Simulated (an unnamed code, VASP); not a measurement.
SrTiO3: VASP beside the unnamed code

Contents of INCAR:

```
  PREC = Accurate
  ENCUT = 520
  EDIFF = 1E-6
  ISMEAR = 0
  SIGMA = 0.05
  LREAL = False
  LASPH = True
  NELM = 80
  ALGO = Normal
  ISIF = 2
  LWAVE = False
  LCHARG = False
  GGA = PE
  NBANDS = 51
```

Contents of KPOINTS:

```
regular mesh
0
Gamma
  8 8 8
```

The input POSCAR:

```
SrTiO3
1.0
   -2.7498020203      2.7498020203      3.9072601346
    2.7498020203     -2.7498020203      3.9072601346
    2.7498020203      2.7498020203     -3.9072601346
Sr Ti O
2 2 6
Direct
    0.7500000000      0.2500000000      0.5000000000
    0.2500000000      0.7500000000      0.5000000000
    0.0000000000      0.0000000000      0.0000000000
    0.5000000000      0.5000000000      0.0000000000
    0.2500000000      0.2500000000      0.0000000000
    0.7500000000      0.7500000000      0.0000000000
    0.7280787197      0.2280787197      0.9561574394
    0.2280787197      0.2719212803      0.5000000000
    0.2719212803      0.7719212803      0.0438425606
    0.7719212803      0.7280787197      0.5000000000
```

Input for the unnamed code:

```yaml
crystal:
  lattice:
    - [-2.7498020203, 2.7498020203, 3.9072601346]
    - [2.7498020203, -2.7498020203, 3.9072601346]
    - [2.7498020203, 2.7498020203, -3.9072601346]
  atoms:
    - { symbol: Sr, position: [0.75, 0.25, 0.5] }
    - { symbol: Sr, position: [0.25, 0.75, 0.5] }
    - { symbol: Ti, position: [0.0, 0.0, 0.0] }
    - { symbol: Ti, position: [0.5, 0.5, 0.0] }
    - { symbol: O, position: [0.25, 0.25, 0.0] }
    - { symbol: O, position: [0.75, 0.75, 0.0] }
    - { symbol: O, position: [0.7280787197, 0.2280787197, 0.9561574394] }
    - { symbol: O, position: [0.2280787197, 0.2719212803, 0.5] }
    - { symbol: O, position: [0.2719212803, 0.7719212803, 0.0438425606] }
    - { symbol: O, position: [0.7719212803, 0.7280787197, 0.5] }
basis:
  ecutwfc: 520.0
kpoints:
  mp_grid: { grid: [8, 8, 8] }
hamiltonian:
  xc: pbe
  pseudopotentials: { kind: paw, paw: { folder: soft_1 } }
scf:
  occupations: { method: gaussian, width: 0.05 }
output:
  forces: true
  stress: true
  eigenvalues: true
  write_density: true
  write_potential: true
  elf: true
  volumetric_format: npy
```

Change from the starting cell: equal engineering shear yz, xz and xy +0.0000, equal normal strain along x, y and z -0.0100.

Alike in both runs: task single point; functional PBE; k mesh 8 × 8 × 8; occupations gaussian, width 0.05 eV; no spin polarisation.

|  | VASP | unnamed code |
| --- | --- | --- |
| version | VASP 6.6.1 | unnamed code |
| potentials or method | VASP PAW PBE potentials, release 64 (Sr_sv, Ti_sv, O) | scalar-relativistic, plane waves, PAW |
| plane-wave cutoff (eV) | 520 | 520 |
| valence electrons in the cell | 80 | 80 |

```tsv
	VASP	unnamed code	unnamed code less VASP
gap on the k mesh at the Fermi level (eV)	1.96	1.99	+0.034
least direct gap on the mesh (eV)	1.96	2.00	+0.035
pressure (GPa)	6.2	5.5	-0.66
traceless stress, the component that is largest in VASP (GPa)	0.07	0.05	-0.018
rms of the force components (eV/Å)	0.005	0.007	+0.0020
```

Atom by atom the forces differ by 0.002 eV/Å (rms over components).

How long it took:

|  | VASP | unnamed code |
| --- | --- | --- |
| wall time | not given | 7.3 s |
| run on | 1 core | 4 threads |
| processor | Intel Xeon Platinum 8488C (Sapphire Rapids) | Intel Xeon Platinum 8488C (Sapphire Rapids) |
| launch command | `mpirun -np 1 vasp_std > vasp.out` | `dft run input.yaml --threads 4 --pin off --max-ram 8192MiB --backend cpu --events-out ev --progress --plain --runs-dir out` |

Each run was timed once on a shared host, so it is rough. A run may also have computed things that aren't shown. The unnamed code was a development build. These times show the scale of the cost.
